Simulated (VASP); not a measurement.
# Ti3Br (P4/mmm) in VASP: further runs, part 2 of 2

VASP 6.6.1. Earlier steps stand in the parts before.

## (4) Single point, PBE

This run uses another cell than the first one, of 18.80 Å³/atom.

Input file INCAR:

```
PREC = Accurate
ENCUT = 520
EDIFF = 1E-6
ISMEAR = 0
SIGMA = 0.1
LREAL = F
LASPH = T
NELM = 60
ALGO = Normal
ISIF = 2
LWAVE = F
LCHARG = F
GGA = PE
NBANDS = 30
```

Input file KPOINTS:

```
regular mesh
0
Gamma
  16 16 6
```

Input file POSCAR:

```
Ti3Br
1.0
    3.0865014894      0.0000000000      0.0000000000
    0.0000000000      3.0865014894      0.0000000000
    0.0000000000      0.0000000000      7.8930342418
Ti Br
3 1
Direct
    0.0000000000      0.0000000000      0.7679913291
    0.0000000000      0.0000000000      0.2320086709
    0.5000000000      0.5000000000      0.0000000000
    0.5000000000      0.5000000000      0.5000000000
```

Potentials or basis: VASP PAW PBE potentials, release 64 (Ti_sv, Br).

Launch:

```sh
> cat potpaw_PBE.64/Ti_sv/POTCAR potpaw_PBE.64/Br/POTCAR > POTCAR
> mpirun -np 1 vasp_std > vasp.out
```

OUTCAR:

```text
PREC = Accurate
   ENCUT = 520
   EDIFF = 1E-6
   ISMEAR = 0
   LREAL = F
   LASPH = T
   NELM = 60
   ISIF = 2
   GGA = PE

 ion  position               nearest neighbor table
   1  0.000  0.000  0.768-   3 2.85   3 2.85   3 2.85   3 2.85
   2  0.000  0.000  0.232-   3 2.85   3 2.85   3 2.85   3 2.85
   3  0.500  0.500  0.000-   1 2.85   2 2.85   1 2.85   2 2.85   1 2.85   2 2.85   1 2.85   2 2.85

   4  0.500  0.500  0.500-

  LATTYP: Found a simple tetragonal cell.
 ALAT       =     3.0865014894
 C/A-ratio  =     2.5572753711

  Lattice vectors:

 A1 = (   3.0865014894,   0.0000000000,   0.0000000000)
 A2 = (   0.0000000000,   3.0865014894,   0.0000000000)
 A3 = (   0.0000000000,   0.0000000000,   7.8930342418)

Analysis of symmetry for initial positions (statically):
=====================================================================
 Subroutine PRICEL returns:
 Original cell was already a primitive cell.

 Routine SETGRP: Setting up the symmetry group for a
 simple tetragonal supercell.

 Subroutine GETGRP returns: Found 16 space group operations
 (whereof 16 operations were pure point group operations)
 out of a pool of 16 trial point group operations.

The static configuration has the point symmetry D_4h.

Analysis of symmetry for dynamics (positions and initial velocities):
=====================================================================
 Subroutine PRICEL returns:
 Original cell was already a primitive cell.

 Routine SETGRP: Setting up the symmetry group for a
 simple tetragonal supercell.

 Subroutine GETGRP returns: Found 16 space group operations
 (whereof 16 operations were pure point group operations)
 out of a pool of 16 trial point group operations.

The dynamic configuration has the point symmetry D_4h.

 Subroutine INISYM returns: Found 16 space group operations
 (whereof 16 operations are pure point group operations),
 and found     1 'primitive' translations

----------------------------------------------------------------------------------------

                                     Primitive cell

  volume of cell :      75.1929

  direct lattice vectors                    reciprocal lattice vectors
     3.086501489  0.000000000  0.000000000     0.323991420  0.000000000  0.000000000
     0.000000000  3.086501489  0.000000000     0.000000000  0.323991420  0.000000000
     0.000000000  0.000000000  7.893034242     0.000000000  0.000000000  0.126693990

  length of vectors
     3.086501489  3.086501489  7.893034242     0.323991420  0.323991420  0.126693990

  position of ions in fractional coordinates (direct lattice)
     0.000000000  0.000000000  0.767991329
     0.000000000  0.000000000  0.232008671
     0.500000000  0.500000000  0.000000000
     0.500000000  0.500000000  0.500000000

  ion indices of the primitive-cell ions
   primitive index   ion index
                 1           1
                 2           2
                 3           3
                 4           4

----------------------------------------------------------------------------------------

 KPOINTS: regular mesh

Automatic generation of k-mesh.
 Grid dimensions read from file:
 generate k-points for:   16   16    6

 Generating k-lattice:

  Cartesian coordinates                     Fractional coordinates (reciprocal lattice)
     0.020249464  0.000000000  0.000000000     0.062500000  0.000000000  0.000000000
     0.000000000  0.020249464  0.000000000     0.000000000  0.062500000  0.000000000
     0.000000000  0.000000000  0.021115665     0.000000000  0.000000000  0.166666667

  Length of vectors
     0.020249464  0.020249464  0.021115665

  Shift w.r.t. Gamma in fractional coordinates (k-lattice)
     0.000000000  0.000000000  0.000000000

 Subroutine IBZKPT returns following result:
 ===========================================

 Found    180 irreducible k-points:

 Following reciprocal coordinates:
            Coordinates               Weight
  0.000000  0.000000  0.000000      1.000000
  0.062500  0.000000  0.000000      4.000000
  0.125000  0.000000  0.000000      4.000000
  0.187500  0.000000  0.000000      4.000000
  0.250000  0.000000  0.000000      4.000000
  0.312500  0.000000  0.000000      4.000000
[... 16 lines left out ...]
  0.437500  0.125000  0.000000      8.000000
  0.500000  0.125000  0.000000      4.000000
 [... further k-points ...]
   k-points           NKPTS =    180   k-points in BZ     NKDIM =    180   number of bands    NBANDS=     30
   number of dos      NEDOS =    301   number of ions     NIONS =      4
   total plane-waves  NPLWV =  34560
   dimension x,y,z NGX =    24 NGY =   24 NGZ =   60
   dimension x,y,z NGXF=    48 NGYF=   48 NGZF=  120
   ions per type =               3   1
   NGX,Y,Z   is equivalent  to a cutoff of  12.93, 12.93, 12.64 a.u.
   NGXF,Y,Z  is equivalent  to a cutoff of  25.85, 25.85, 25.27 a.u.
 SYSTEM =  unknown system
   PREC   = accura    normal or accurate (medium, high low for compatibility)
   ISTART =      0    job   : 0-new  1-cont  2-samecut
   ICHARG =      2    charge: 1-file 2-atom 10-const
   ISPIN  =      1    spin polarized calculation?
   LNONCOLLINEAR =      F non collinear calculations
   LSORBIT =      F    spin-orbit coupling
   LASPH  =      T    aspherical Exc in radial PAW
   ENCUT  =  520.0 eV  38.22 Ry    6.18 a.u.   5.74  5.74 14.68*2*pi/ulx,y,z
   NELM   =     60;   NELMIN=  2; NELMDL= -5     # of ELM steps
   EDIFF  = 0.1E-05   stopping-criterion for ELM
   LREAL  =      F    real-space projection
   EDIFFG = 0.1E-04   stopping-criterion for IOM
   NSW    =      0    number of steps for IOM
   IBRION =     -1    ionic relax: 0-MD 1-quasi-New 2-CG
   NFREE  =      0    steps in history (QN), initial steepest desc. (CG)
   ISIF   =      2    stress and relaxation
   ISYM   =      2    0-nonsym 1-usesym 2-fastsym
   POTIM  = 0.5000    time-step for ionic-motion
   TEBEG  =    0.0;   TEEND  =   0.0 temperature during run
   PSTRESS=    0.0 pullay stress
   NELECT =      43.0000    total number of electrons
   NUPDOWN=      -1.0000    fix difference up-down
   EMIN   =  10.00;   EMAX   =-10.00  energy-range for DOS
   EFERMI =   0.00;   METHOD = LEGACY
   ISMEAR =     0;   SIGMA  =   0.10  broadening in eV -4-tet -1-fermi 0-gaus
   EFERMI_NEDOS =   21; number of points for ismear=-14 and -15
   IALGO  =     38    algorithm
   IMIX   =      4    mixing-type and parameters
     AMIX     =   0.40;   BMIX     =  1.00
     AMIX_MAG =   1.60;   BMIX_MAG =  1.00
  volume/ion in A,a.u.               =      18.80       126.86
  Fermi-wavevector in a.u.,A,eV,Ry     =   1.358851  2.567857 25.122850  1.846477
  Thomas-Fermi vector in A             =   2.485650
   LORBIT       =      0    0 simple, 1 ext, 2 COOP (PROOUT), +10 PAW based schemes
   GGA     = PE    functional components
   LHFCALC =     F    Hartree Fock is set to
   AEXX    =    0.0000 exact exchange contribution
   IVDW    =     0    specifies the selected vdW correction
   LEPSILON=     F    determine dielectric tensor
   LRPA    =     F    only Hartree local field effects (RPA)
 non-spin polarized calculation
 Gauss-broadening in eV      SIGMA  =   0.10
  energy-cutoff  :      520.00
  volume of cell :       75.19
 maximum number of plane-waves:      2050
 NGX is ok and might be reduce to    24

 number of electron      43.0000006 magnetization

 Free energy of the ion-electron system (eV)
  ---------------------------------------------------
  ext. energy  EPLUGINS =         0.00000000
  ---------------------------------------------------
  free energy    TOTEN  =       -25.19923113 eV

  energy without entropy =      -25.17487956  energy(sigma->0) =      -25.18705535

 E-fermi :   7.9213     XC(G=0): -11.0040

 val. band max:        7.9208366007   @ k =   0.5000   0.0625   0.3333
 cond. band min:       7.9251756622   @ k =   0.3750   0.0625   0.1667
 fundamental gap:      0.0043390616
 Fermi energy:         7.9212823020

 k-point     1 :       0.0000    0.0000    0.0000
  band No.  band energies     occupation
      1     -49.2298      2.00000
      2     -49.2188      2.00000
      3     -48.7352      2.00000
      4     -25.6089      2.00000
      5     -25.5716      2.00000
      6     -25.3717      2.00000
[... 781 lines left out ...]
     29      10.2817      0.00000
     30      10.6862      0.00000

 [... further k-points ...]

------------------------ aborting loop because EDIFF is reached ----------------------------------------

  FORCE on cell =-STRESS in cart. coord.  units (eV):
  Direction    XX          YY          ZZ          XY          YZ          ZX
  --------------------------------------------------------------------------------------
  -------------------------------------------------------------------------------------
  Total       -0.0449841     -0.0449841     -0.0466015      0.0000000      0.0000000      0.0000000
  in kB       -0.9585016     -0.9585016     -0.9929632      0.0000000      0.0000000      0.0000000
  external PRESSURE =      -0.9699888 kB  Pullay stress =       0.0000000 kB

 VOLUME and BASIS-vectors are now :
 -----------------------------------------------------------------------------
  energy-cutoff  :      520.00
  volume of cell :       75.19
      direct lattice vectors                 reciprocal lattice vectors
     3.086501489  0.000000000  0.000000000     0.323991420  0.000000000  0.000000000
     0.000000000  3.086501489  0.000000000     0.000000000  0.323991420  0.000000000
     0.000000000  0.000000000  7.893034242     0.000000000  0.000000000  0.126693990

 POSITION                                       TOTAL-FORCE (eV/Angst)
 -----------------------------------------------------------------------------------
      0.00000      0.00000      6.06178         0.000000      0.000000      0.013814
      0.00000      0.00000      1.83125        -0.000000      0.000000     -0.013814
      1.54325      1.54325      0.00000         0.000000      0.000000      0.000000
      1.54325      1.54325      3.94652         0.000000      0.000000      0.000000
 -----------------------------------------------------------------------------------
    total drift:                                0.000000     -0.000000     -0.000000

  FREE ENERGIE OF THE ION-ELECTRON SYSTEM (eV)
  ---------------------------------------------------
  free  energy   TOTEN  =       -25.1992311316 eV

  energy  without entropy=      -25.1748795634  energy(sigma->0) =      -25.18705535
```

OSZICAR:

```text
N       E                     dE             d eps       ncg     rms          rms(c)
DAV:   1     0.546199335802E+03    0.54620E+03   -0.21608E+04 10808   0.166E+03
DAV:   2     0.409983129907E+02   -0.50520E+03   -0.49269E+03 10968   0.510E+02
DAV:   3    -0.236983102046E+02   -0.64697E+02   -0.62614E+02 18282   0.154E+02
DAV:   4    -0.298630706095E+02   -0.61648E+01   -0.61322E+01 15470   0.443E+01
DAV:   5    -0.302423132690E+02   -0.37924E+00   -0.37897E+00 16266   0.958E+00    0.166E+01
DAV:   6    -0.292023568503E+02    0.10400E+01   -0.64174E+01 16020   0.521E+01    0.142E+01
DAV:   7    -0.256940848472E+02    0.35083E+01   -0.21919E+01 16198   0.287E+01    0.715E+00
DAV:   8    -0.253507294316E+02    0.34336E+00   -0.70173E+00 14942   0.153E+01    0.426E+00
DAV:   9    -0.252057950404E+02    0.14493E+00   -0.15995E+00 15874   0.767E+00    0.185E+00
DAV:  10    -0.252055115740E+02    0.28347E-03   -0.14404E-01 13692   0.301E+00    0.863E-01
DAV:  11    -0.251990562203E+02    0.64554E-02   -0.59262E-02 15220   0.190E+00    0.176E-01
DAV:  12    -0.251992169491E+02   -0.16073E-03   -0.40391E-03 14750   0.579E-01    0.353E-02
DAV:  13    -0.251992279081E+02   -0.10959E-04   -0.26103E-04 15662   0.130E-01    0.216E-02
DAV:  14    -0.251992304756E+02   -0.25675E-05   -0.47430E-05 15882   0.518E-02    0.488E-03
DAV:  15    -0.251992311316E+02   -0.65599E-06   -0.33296E-06 11870   0.136E-02
   1 F= -.25199231E+02 E0= -.25187055E+02  d E =-.243516E-01
```

It took 7.5 min on 1 thread of Intel Xeon 6975P-C (Granite Rapids), shared host; peak memory 0.42 GiB.

Results:

```
Free energy            : -25.1992 eV
Pressure               : -0.1 GPa
Largest force          : 0.014 eV/Å
Band gap on the k mesh : zero (an odd number of electrons rules out a gap without spin polarisation)
```

Forces on the atoms (eV/Å):
```
Ti   0.000  0.000  0.014
Ti   0.000  0.000 -0.014
Ti   0.000  0.000  0.000
Br   0.000  0.000  0.000
```

## (5) Overview

```tsv
spin	cell	k mesh	gap on the mesh (eV)	pressure (GPa)	moment (μB)	largest force (eV/Å)
collinear	a = 3.071, b = 3.071, c = 7.928 Å, 4 atoms, atomic positions A	6 × 6 × 4	none	-0.1	0.00	0.02
collinear	a = 3.342, b = 3.342, c = 6.773 Å, 4 atoms, atomic positions B	6 × 6 × 4	none	-5.7	0.00	0.89
off	a = 3.087, b = 3.087, c = 7.893 Å, 4 atoms, atomic positions C	16 × 16 × 6	none	-0.1	-	0.01
```

Alike in all rows: task single point; level PBE; potentials or basis VASP PAW PBE potentials, release 64 (Ti_sv, Br); cutoff (eV) 520; smearing gaussian 0.1 eV.

Caveats: the cell stands under tension (at least some runs).

Absolute energies hang on the potentials; compare differences alone.
